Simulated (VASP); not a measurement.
# CsN (Fm-3m) in VASP: further runs

CsN is run at these levels: PBEsol; tasks: single point, relaxation of cell and atoms.

Program: VASP 6.6.1. These are calculated values, not measurements. Logs are shortened: lines on timing, memory, paths and dates and some standing lists are left out, and cuts for length are marked.

### Step 1. The cell of the first run

It takes space group Fm-3m (No. 225, cubic). Conventional cell: a = 5.694 Å, b = 5.694 Å, c = 5.694 Å, α = 90.00°, β = 90.00°, γ = 90.00°. Cs (site symmetry m-3m) has 6 N at 2.85 Å within 3.8 Å. N (site symmetry m-3m) has 6 Cs at 2.85 Å within 3.8 Å.

### Step 2. Single point, PBEsol

Contents of INCAR:

```
PREC = Accurate
ENCUT = 520
EDIFF = 1E-6
ISMEAR = -1
SIGMA = 0.01
LREAL = False
LASPH = True
NELM = 80
ALGO = Normal
ISIF = 2
LWAVE = False
LCHARG = False
GGA = PS
NBANDS = 14
```

Contents of KPOINTS:

```
Automatic mesh
0
Gamma
  5 5 5
```

Contents of POSCAR:

```
CsN
1.0
    0.0000000000      2.8470578393      2.8470578393
    2.8470578393      0.0000000000      2.8470578393
    2.8470578393      2.8470578393      0.0000000000
Cs N
1 1
Direct
    0.0000000000      0.0000000000      0.0000000000
    0.5000000000      0.5000000000      0.5000000000
```

Potentials or basis: VASP PAW PBE potentials, release 64 (Cs_sv, N).

The run is started by

```console
> cat potpaw_PBE.64/Cs_sv/POTCAR potpaw_PBE.64/N/POTCAR > POTCAR
> mpirun -np 1 vasp_std > vasp.out
```

OUTCAR:

```text
PREC = Accurate
   ENCUT = 520
   EDIFF = 1E-6
   ISMEAR = -1
   LREAL = False
   LASPH = True
   NELM = 80
   ISIF = 2
   GGA = PS

 ion  position               nearest neighbor table
   1  0.000  0.000  0.000-
   2  0.500  0.500  0.500-

  LATTYP: Found a face centered cubic cell.
 ALAT       =     5.6941156786

  Lattice vectors:

 A1 = (   0.0000000000,   2.8470578393,   2.8470578393)
 A2 = (   2.8470578393,   0.0000000000,   2.8470578393)
 A3 = (   2.8470578393,   2.8470578393,   0.0000000000)

Analysis of symmetry for initial positions (statically):
=====================================================================
 Subroutine PRICEL returns:
 Original cell was already a primitive cell.

 Routine SETGRP: Setting up the symmetry group for a
 face centered cubic supercell.

 Subroutine GETGRP returns: Found 48 space group operations
 (whereof 48 operations were pure point group operations)
 out of a pool of 48 trial point group operations.

The static configuration has the point symmetry O_h .

Analysis of symmetry for dynamics (positions and initial velocities):
=====================================================================
 Subroutine PRICEL returns:
 Original cell was already a primitive cell.

 Routine SETGRP: Setting up the symmetry group for a
 face centered cubic supercell.

 Subroutine GETGRP returns: Found 48 space group operations
 (whereof 48 operations were pure point group operations)
 out of a pool of 48 trial point group operations.

The dynamic configuration has the point symmetry O_h .

 Subroutine INISYM returns: Found 48 space group operations
 (whereof 48 operations are pure point group operations),
 and found     1 'primitive' translations

----------------------------------------------------------------------------------------

                                     Primitive cell

  volume of cell :      46.1550

  direct lattice vectors                    reciprocal lattice vectors
     0.000000000  2.847057839  2.847057839    -0.175619895  0.175619895  0.175619895
     2.847057839  0.000000000  2.847057839     0.175619895 -0.175619895  0.175619895
     2.847057839  2.847057839  0.000000000     0.175619895  0.175619895 -0.175619895

  length of vectors
     4.026347809  4.026347809  4.026347809     0.304182582  0.304182582  0.304182582

  position of ions in fractional coordinates (direct lattice)
     0.000000000  0.000000000  0.000000000
     0.500000000  0.500000000  0.500000000

  ion indices of the primitive-cell ions
   primitive index   ion index
                 1           1
                 2           2

----------------------------------------------------------------------------------------

 KPOINTS: Automatic mesh

Automatic generation of k-mesh.
 Grid dimensions read from file:
 generate k-points for:    5    5    5

 Generating k-lattice:

  Cartesian coordinates                     Fractional coordinates (reciprocal lattice)
    -0.035123979  0.035123979  0.035123979     0.200000000  0.000000000  0.000000000
     0.035123979 -0.035123979  0.035123979     0.000000000  0.200000000  0.000000000
     0.035123979  0.035123979 -0.035123979     0.000000000  0.000000000  0.200000000

  Length of vectors
     0.060836516  0.060836516  0.060836516

  Shift w.r.t. Gamma in fractional coordinates (k-lattice)
     0.000000000  0.000000000  0.000000000

 Subroutine IBZKPT returns following result:
 ===========================================

 Found     10 irreducible k-points:

 Following reciprocal coordinates:
            Coordinates               Weight
  0.000000  0.000000  0.000000      1.000000
  0.200000  0.000000  0.000000      8.000000
  0.400000  0.000000  0.000000      8.000000
  0.200000  0.200000  0.000000      6.000000
  0.400000  0.200000  0.000000     24.000000
 -0.400000  0.200000  0.000000     24.000000
 -0.200000  0.200000  0.000000     12.000000
  0.400000  0.400000  0.000000      6.000000
 -0.400000  0.400000  0.000000     12.000000
 -0.400000  0.400000  0.200000     24.000000
   k-points           NKPTS =     10   k-points in BZ     NKDIM =     10   number of bands    NBANDS=     14
   number of dos      NEDOS =    301   number of ions     NIONS =      2
   total plane-waves  NPLWV =  27000
   dimension x,y,z NGX =    30 NGY =   30 NGZ =   30
   dimension x,y,z NGXF=    60 NGYF=   60 NGZF=   60
   ions per type =               1   1
   NGX,Y,Z   is equivalent  to a cutoff of  12.39, 12.39, 12.39 a.u.
   NGXF,Y,Z  is equivalent  to a cutoff of  24.77, 24.77, 24.77 a.u.
 SYSTEM =  unknown system
   PREC   = accura    normal or accurate (medium, high low for compatibility)
   ISTART =      0    job   : 0-new  1-cont  2-samecut
   ICHARG =      2    charge: 1-file 2-atom 10-const
   ISPIN  =      1    spin polarized calculation?
   LNONCOLLINEAR =      F non collinear calculations
   LSORBIT =      F    spin-orbit coupling
   LASPH  =      T    aspherical Exc in radial PAW
   ENCUT  =  520.0 eV  38.22 Ry    6.18 a.u.   7.49  7.49  7.49*2*pi/ulx,y,z
   NELM   =     80;   NELMIN=  2; NELMDL= -5     # of ELM steps
   EDIFF  = 0.1E-05   stopping-criterion for ELM
   LREAL  =      F    real-space projection
   EDIFFG = 0.1E-04   stopping-criterion for IOM
   NSW    =      0    number of steps for IOM
   IBRION =     -1    ionic relax: 0-MD 1-quasi-New 2-CG
   NFREE  =      0    steps in history (QN), initial steepest desc. (CG)
   ISIF   =      2    stress and relaxation
   ISYM   =      2    0-nonsym 1-usesym 2-fastsym
   POTIM  = 0.5000    time-step for ionic-motion
   TEBEG  =    0.0;   TEEND  =   0.0 temperature during run
   PSTRESS=    0.0 pullay stress
   NELECT =      14.0000    total number of electrons
   NUPDOWN=      -1.0000    fix difference up-down
   EMIN   =  10.00;   EMAX   =-10.00  energy-range for DOS
   EFERMI =   0.00;   METHOD = LEGACY
   ISMEAR =    -1;   SIGMA  =   0.01  broadening in eV -4-tet -1-fermi 0-gaus
   EFERMI_NEDOS =   21; number of points for ismear=-14 and -15
   IALGO  =     38    algorithm
   IMIX   =      4    mixing-type and parameters
     AMIX     =   0.40;   BMIX     =  1.00
     AMIX_MAG =   1.60;   BMIX_MAG =  1.00
  volume/ion in A,a.u.               =      23.08       155.73
  Fermi-wavevector in a.u.,A,eV,Ry     =   1.099963  2.078628 16.461928  1.209918
  Thomas-Fermi vector in A             =   2.236366
   LORBIT       =      0    0 simple, 1 ext, 2 COOP (PROOUT), +10 PAW based schemes
   GGA     = PS    functional components
   LHFCALC =     F    Hartree Fock is set to
   AEXX    =    0.0000 exact exchange contribution
   IVDW    =     0    specifies the selected vdW correction
   LEPSILON=     F    determine dielectric tensor
   LRPA    =     F    only Hartree local field effects (RPA)
 non-spin polarized calculation
  energy-cutoff  :      520.00
  volume of cell :       46.16
 maximum number of plane-waves:      1252
 NGX is ok and might be reduce to    30

 number of electron      14.0000001 magnetization

 Free energy of the ion-electron system (eV)
  ---------------------------------------------------
  ext. energy  EPLUGINS =         0.00000000
  ---------------------------------------------------
  free energy    TOTEN  =        -6.14136079 eV

  energy without entropy =       -6.13841793  energy(sigma->0) =       -6.13988936

 E-fermi :   1.7655     XC(G=0):  -9.7255

 val. band max:        1.7580639601   @ k =  -0.4000   0.2000   0.0000
 cond. band min:       1.8045416878   @ k =  -0.4000   0.4000   0.0000
 fundamental gap:      0.0464777277
 Fermi energy:         1.7655338563

 k-point     1 :       0.0000    0.0000    0.0000
  band No.  band energies     occupation
      1     -18.9225      2.00000
      2      -9.6794      2.00000
      3      -4.8176      2.00000
      4      -4.8176      2.00000
      5      -4.8176      2.00000
      6       1.8556      0.00024
      7       1.8556      0.00024
      8       1.8556      0.00024
      9       6.9790      0.00000
     10       7.7290      0.00000
     11       7.7290      0.00000
     12       7.7290      0.00000
     13       9.9862      0.00000
     14       9.9862      0.00000

 k-point     2 :       0.2000    0.0000    0.0000
  band No.  band energies     occupation
      1     -18.7945      2.00000
      2     -10.0455      2.00000
      3      -4.8459      2.00000
      4      -4.8459      2.00000
      5      -4.8407      2.00000
      6       1.2377      2.00000
      7       1.3986      2.00000
      8       1.3986      2.00000
      9       7.3714      0.00000
     10       8.4224      0.00000
     11       8.4657      0.00000
     12       8.4657      0.00000
     13      11.0075      0.00000
     14      11.0075      0.00000

 k-point     3 :       0.4000    0.0000    0.0000
  band No.  band energies     occupation
      1     -18.5702      2.00000
      2     -10.6330      2.00000
      3      -4.8854      2.00000
      4      -4.8854      2.00000
      5      -4.8805      2.00000
      6       0.4805      2.00000
      7       0.7777      2.00000
      8       0.7777      2.00000
      9       7.7363      0.00000
     10      10.0864      0.00000
     11      10.0864      0.00000
     12      10.5937      0.00000
     13      13.1206      0.00000
     14      13.1206      0.00000

 k-point     4 :       0.2000    0.2000    0.0000
  band No.  band energies     occupation
      1     -18.7551      2.00000
      2     -10.0348      2.00000
      3      -5.1249      2.00000
      4      -5.1249      2.00000
      5      -4.7931      2.00000
      6       0.8264      2.00000
      7       1.9343      0.00000
      8       1.9343      0.00000
      9       6.3205      0.00000
     10       8.1737      0.00000
     11       9.3261      0.00000
     12       9.3261      0.00000
     13      10.5336      0.00000
     14      11.7263      0.00000

 k-point     5 :       0.4000    0.2000    0.0000
  band No.  band energies     occupation
      1     -18.5666      2.00000
      2     -10.3648      2.00000
      3      -5.4125      2.00000
      4      -5.2469      2.00000
      5      -5.2414      2.00000
      6       1.1390      2.00000
      7       1.4937      2.00000
      8       1.5861      2.00000
      9       6.4264      0.00000
     10       9.3017      0.00000
     11      10.7454      0.00000
     12      10.8298      0.00000
     13      12.2913      0.00000
     14      12.7390      0.00000

 k-point     6 :      -0.4000    0.2000    0.0000
  band No.  band energies     occupation
      1     -18.4870      2.00000
      2     -10.5609      2.00000
      3      -5.8023      2.00000
      4      -5.0618      2.00000
      5      -5.0607      2.00000
      6       0.8062      2.00000
      7       0.9639      2.00000
      8       1.7581      1.35704
      9       7.8707      0.00000
     10       8.7671      0.00000
     11      10.6579      0.00000
     12      11.4068      0.00000
     13      13.3711      0.00000
     14      14.1304      0.00000

 k-point     7 :      -0.2000    0.2000    0.0000
  band No.  band energies     occupation
      1     -18.6352      2.00000
      2     -10.3520      2.00000
      3      -5.5011      2.00000
      4      -4.7972      2.00000
      5      -4.7965      2.00000
      6       0.6644      2.00000
      7       0.8230      2.00000
      8       2.0111      0.00000
      9       7.3369      0.00000
     10       8.8671      0.00000
     11       9.0361      0.00000
     12      10.2266      0.00000
     13      12.4466      0.00000
     14      12.4925      0.00000

 k-point     8 :       0.4000    0.4000    0.0000
  band No.  band energies     occupation
      1     -18.4799      2.00000
      2     -10.1007      2.00000
      3      -6.4290      2.00000
      4      -5.5746      2.00000
      5      -5.5746      2.00000
      6       2.2053      0.00000
      7       2.2053      0.00000
      8       2.2156      0.00000
      9       5.0742      0.00000
     10       9.6107      0.00000
     11      11.7798      0.00000
     12      12.0010      0.00000
     13      12.6100      0.00000
     14      12.6100      0.00000

 k-point     9 :      -0.4000    0.4000    0.0000
  band No.  band energies     occupation
      1     -18.4298      2.00000
      2     -10.2193      2.00000
      3      -6.6484      2.00000
      4      -5.4805      2.00000
      5      -5.4804      2.00000
      6       1.7346      1.91287
      7       1.8045      0.03965
      8       2.5757      0.00000
      9       5.8634      0.00000
     10      10.1509      0.00000
     11      10.4303      0.00000
     12      12.3970      0.00000
     13      12.6070      0.00000
     14      14.4380      0.00000

 k-point    10 :      -0.4000    0.4000    0.2000
  band No.  band energies     occupation
      1     -18.4521      2.00000
      2     -10.3487      2.00000
      3      -6.1021      2.00000
      4      -6.0314      2.00000
      5      -4.8466      2.00000
      6       0.9031      2.00000
      7       1.9922      0.00000
      8       2.2897      0.00000
      9       6.8347      0.00000
     10       8.7137      0.00000
     11      10.6601      0.00000
     12      12.2836      0.00000
     13      12.8981      0.00000
     14      14.2826      0.00000

------------------------ aborting loop because EDIFF is reached ----------------------------------------

  FORCE on cell =-STRESS in cart. coord.  units (eV):
  Direction    XX          YY          ZZ          XY          YZ          ZX
  --------------------------------------------------------------------------------------
  -------------------------------------------------------------------------------------
  Total        0.1058997      0.1058997      0.1058997     -0.0000000      0.0000000      0.0000000
  in kB        3.6760942      3.6760942      3.6760942     -0.0000000      0.0000000      0.0000000
  external PRESSURE =       3.6760942 kB  Pullay stress =       0.0000000 kB

 VOLUME and BASIS-vectors are now :
 -----------------------------------------------------------------------------
  energy-cutoff  :      520.00
  volume of cell :       46.16
      direct lattice vectors                 reciprocal lattice vectors
     0.000000000  2.847057839  2.847057839    -0.175619895  0.175619895  0.175619895
     2.847057839  0.000000000  2.847057839     0.175619895 -0.175619895  0.175619895
     2.847057839  2.847057839  0.000000000     0.175619895  0.175619895 -0.175619895

 POSITION                                       TOTAL-FORCE (eV/Angst)
 -----------------------------------------------------------------------------------
      0.00000      0.00000      0.00000        -0.000000      0.000000     -0.000000
      2.84706      2.84706      2.84706         0.000000     -0.000000      0.000000
 -----------------------------------------------------------------------------------
    total drift:                                0.000000      0.000000      0.000000

  FREE ENERGIE OF THE ION-ELECTRON SYSTEM (eV)
  ---------------------------------------------------
  free  energy   TOTEN  =        -6.1413607937 eV

  energy  without entropy=       -6.1384179325  energy(sigma->0) =       -6.13988936
```

It took 6.8 s on 1 thread of Intel Xeon 8481C, shared host; peak memory 0.16 GiB.

Results:

```
Free energy            : -6.1414 eV
Pressure               : 0.4 GPa
Band gap on the k mesh : zero (bands 7 and 8 overlap by 1.43 eV)
```

Caveat: the k points lie up to 0.38 Å⁻¹ apart, too coarse for converged energies and pressures of a metal; the PAW data sets were made with another functional, which shifts forces and pressure a little; spin-orbit coupling is left out, which moves the levels of the heavy elements.

### Step 3. Relaxation of cell and atoms, PBEsol

This run uses another cell than the first one, of 30.96 Å³/atom.

Contents of INCAR:

```
ALGO     = Normal         # electronic algorithm
EDIFF    = 1E-7           # SCF threshold, eV
EDIFFG   = -0.02          # ionic threshold
ENCUT    = 600            # plane-wave cutoff, eV
GGA      = PS             # functional
IBRION   = 2              # ionic algorithm
ISIF     = 3              # what is computed and relaxed
ISMEAR   = -1             # smearing method
LASPH    = True           # aspherical terms in the spheres
LCHARG   = False          # write CHGCAR
LREAL    = False          # projectors in reciprocal space
LWAVE    = False          # write WAVECAR
NELM     = 100            # most SCF steps
NSW      = 80             # ionic steps
PREC     = Accurate       # precision mode
SIGMA    = 0.01           # smearing width, eV
```

Contents of KPOINTS:

```
k-points
0
Gamma
  5 5 5
```

Contents of POSCAR:

```
CsN
1.0
    0.0000000000      3.1400000000      3.1400000000
    3.1400000000      0.0000000000      3.1400000000
    3.1400000000      3.1400000000      0.0000000000
Cs N
1 1
Direct
    0.0000000000      0.0000000000      0.0000000000
    0.5000000000      0.5000000000      0.5000000000
```

Potentials or basis: VASP PAW PBE potentials, release 64 (Cs_sv, N).

The run is started by

```console
> cat potpaw_PBE.64/Cs_sv/POTCAR potpaw_PBE.64/N/POTCAR > POTCAR
> mpirun -np 1 vasp_std > vasp.out
```

Wall time 18 s (1 thread of Intel Xeon 8481C, shared host); peak memory 0.21 GiB.

The run converged. Its results:

```yaml
Free_energy: -6.1520 eV
Relaxed_volume: 23.33 Å³/atom
Relaxed_cell: a = 4.041 Å, b = 4.041 Å, c = 4.041 Å, α = 60.00°, β = 60.00°, γ = 60.00°
Space_group_after_relaxing_to_0.1_Å: Fm-3m (No. 225)
Energy_gained_by_relaxing: 131.2 meV/atom
Ionic_steps: 5
Pressure_after_relaxing: 0.0 GPa
Band_gap_on_the_k_mesh: zero (bands 7 and 8 overlap by 1.39 eV)
```

The path:
```csv
step,energy change (eV),largest force (eV/Å),pressure (GPa),volume (Å³)
1,0.0000,0.0000,-3.92,61.92
2,-0.1513,0.0000,-3.34,55.38
3,-0.2574,0.0000,-0.98,48.22
4,-0.2613,0.0000,0.50,45.92
5,-0.2624,0.0000,-0.03,46.67
```

Final structure:
```yaml
crystal:
  lattice:
    - [0.00000, 2.85756, 2.85756]
    - [2.85756, 0.00000, 2.85756]
    - [2.85756, 2.85756, 0.00000]
  atoms:
    - { symbol: Cs, position: [0.00000, 0.00000, 0.00000] }
    - { symbol: N, position: [0.50000, 0.50000, 0.50000] }
```

Levels at points of the mesh, in eV from the Fermi level:
| k point | band 2 | band 3 | band 4 | band 5 | band 6 | band 7 | band 8 | band 9 | band 10 | band 11 |
| --- | --- | --- | --- | --- | --- | --- | --- | --- | --- | --- |
| (0.00, 0.00, 0.00) | -11.43 | -6.58 | -6.58 | -6.58 | 0.10 | 0.10 | 0.10 | 5.16 | 5.97 | 5.97 |

Caveat: the volume moved by over 15 % at a fixed basis, so the end points are rough; the PAW data sets were made with another functional, which shifts forces and pressure a little; spin-orbit coupling is left out, which moves the levels of the heavy elements.

The gap in the log of VASP goes by the Fermi energy; the results here count the filled bands.